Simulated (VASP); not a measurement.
**Al: single point with LDA**

The system is Al.

```
Al
1.0
     0.00000    1.99178    1.99178
     1.99178    0.00000    1.99178
     1.99178    1.99178    0.00000
Al
1
Direct
  0.00000 0.00000 0.00000
```

| Item | Value |
| --- | --- |
| Program | VASP 6.6.1 |
| Task | single point |
| Functional | LDA |
| Potentials or basis | VASP PAW LDA potentials, release 64 (Al) |
| Cutoff | 500 eV |
| k mesh | 18 × 18 × 18 |
| Occupations | gaussian, width 0.1 eV |
| Spin | no spin polarisation |
| Dipole correction | no |
| Further INCAR settings | ALGO = Normal; EDIFF = 1e-06; NBANDS = 8 |

- Pressure: 0.1 GPa
- Band gap on the k mesh: zero (an odd number of electrons rules out a gap without spin polarisation)

Levels at points of the mesh, in eV from the Fermi level:
| k point | band 1 | band 2 | band 3 | band 4 |
| --- | --- | --- | --- | --- |
| (0.00, 0.00, 0.00) | -11.39 | 12.82 | 12.82 | 12.82 |
| (0.50, 0.00, 0.00) | -4.71 | -4.44 | 11.64 | 11.64 |
| (0.50, 0.50, 0.00) | -2.99 | -1.61 | 5.31 | 5.75 |

Run time: 8.4 s on 1 thread of Intel Xeon 8259CL, on a shared host, peak memory 0.14 GiB.
